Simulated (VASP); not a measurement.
LiZr2P2, 5 atoms in the cell. Symmetry: I4/mmm, No. 139, tetragonal system. Conventional cell: a = 3.954 Å, b = 3.954 Å, c = 9.667 Å, α = 90.00°, β = 90.00°, γ = 90.00°. Li (site symmetry 4/mmm) has 10 P at 3.02 to 3.70 Å and 8 Zr at 3.12 Å and 4 Li at 3.95 Å within 4.0 Å. Within 3.1 Å of P (site symmetry 4mm) lie 1 P at 2.27 Å and 4 Zr at 2.36 Å and 4 Li at 3.02 Å. Within 3.2 Å of Zr (site symmetry -4m2) lie 4 P at 2.36 Å and 4 Zr at 2.80 Å and 4 Li at 3.12 Å. 

| Property | Result |
| --- | --- |
| Program | VASP 6.6.1 |
| Task | single point |
| Functional | PBEsol |
| Potentials or basis | VASP PAW PBE potentials, release 64 (Li_sv, P, Zr_sv) |
| Cutoff | 650 eV |
| k mesh | 9 × 9 × 9 |
| Occupations | fermi-dirac, width 0.1 eV |
| Spin | no spin polarisation |
| Dipole correction | no |
| k mesh for the DOS | 14 × 14 × 14 |
| Occupations for the DOS | tetrahedron |
| Further INCAR settings | ALGO = Normal; EDIFF = 1e-06; NBANDS = 26 |

Potentials or basis: VASP PAW PBE potentials, release 64 (Li_sv, P, Zr_sv).

Launch:

```sh
$ cat potpaw_PBE.64/Li_sv/POTCAR potpaw_PBE.64/P/POTCAR potpaw_PBE.64/Zr_sv/POTCAR > POTCAR
$ cp INCAR.step1 INCAR
$ cp KPOINTS.step1 KPOINTS
$ mpirun -np 1 vasp_std > vasp.out
$ cp INCAR.step2 INCAR
$ cp KPOINTS.step2 KPOINTS
$ mpirun -np 1 vasp_std > vasp.out
```

Hardware: 1 thread of Oxide Virtual Turin-like Processor (shared host).

**Question.** How long does it take, and how much memory?

**Answer.** Run time: 11 min on 1 thread of Oxide Virtual Turin-like Processor, on a shared host, peak memory 0.63 GiB. Counts: k points 244.
